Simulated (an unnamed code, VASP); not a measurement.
**One calculation of PtS2, two programs**

```
Pt S
1.0
     3.54320    0.00000    0.00000
    -1.77160    3.06850    0.00000
     0.00000    0.00000    5.03880
Pt S
1 2
Direct
  0.00000 0.00000 0.00000
  0.42777 0.73580 0.25000
  0.66667 0.33333 0.75000
```

Alike in both runs: task single point; functional PBEsol; k mesh 12 × 12 × 8; occupations gaussian, width 0.05 eV; no spin polarisation.

|  | VASP | unnamed code |
| --- | --- | --- |
| version | VASP 6.6.1 | unnamed code |
| potentials or method | VASP PAW PBE potentials, release 64 (Pt, S) | scalar-relativistic, plane waves, PAW |
| plane-wave cutoff (eV) | 520 | 420 |
| valence electrons in the cell | 22 | 30 |

The unnamed code gave:

| Property | Result |
| --- | --- |
| gap on the k mesh at the Fermi level (eV) | 0.24 |
| least direct gap on the mesh (eV) | 0.39 |
| pressure (GPa) | 1.3 |
| traceless stress, the component that is largest in VASP (GPa) | -9.48 |
| rms of the force components (eV/Å) | 1.496 |

Q: Estimate VASP's values.

A: gap on the k mesh at the Fermi level (eV): 0.25; least direct gap on the mesh (eV): 0.39; pressure (GPa): 1.0; traceless stress, the component that is largest in VASP (GPa): -9.49; rms of the force components (eV/Å): 1.502.

VASP's potentials were made for PBE, not for PBEsol. Atom by atom the forces differ by 0.013 eV/Å (rms over components). VASP's potentials hold 22 valence electrons a cell and the unnamed code's 30, so a difference there can come from the potentials and not from the codes.

Neither program's run includes spin-orbit coupling.

Time and hardware:

|  | VASP | unnamed code |
| --- | --- | --- |
| wall time | not given | 60 s |
| run on | 1 core | 1 thread |
| processor | virtual AMD Turin | Arm Neoverse V1 |
| launch command | `mpirun -np 1 vasp_std > vasp.out` | `dft run input.yaml --threads 1 --pin off --max-ram 2560MiB --backend cpu --events-out ev --progress --plain --runs-dir out` |

Each run was timed once on a shared host, so it is rough. A time includes anything else that the run computed. The unnamed code was a development build.
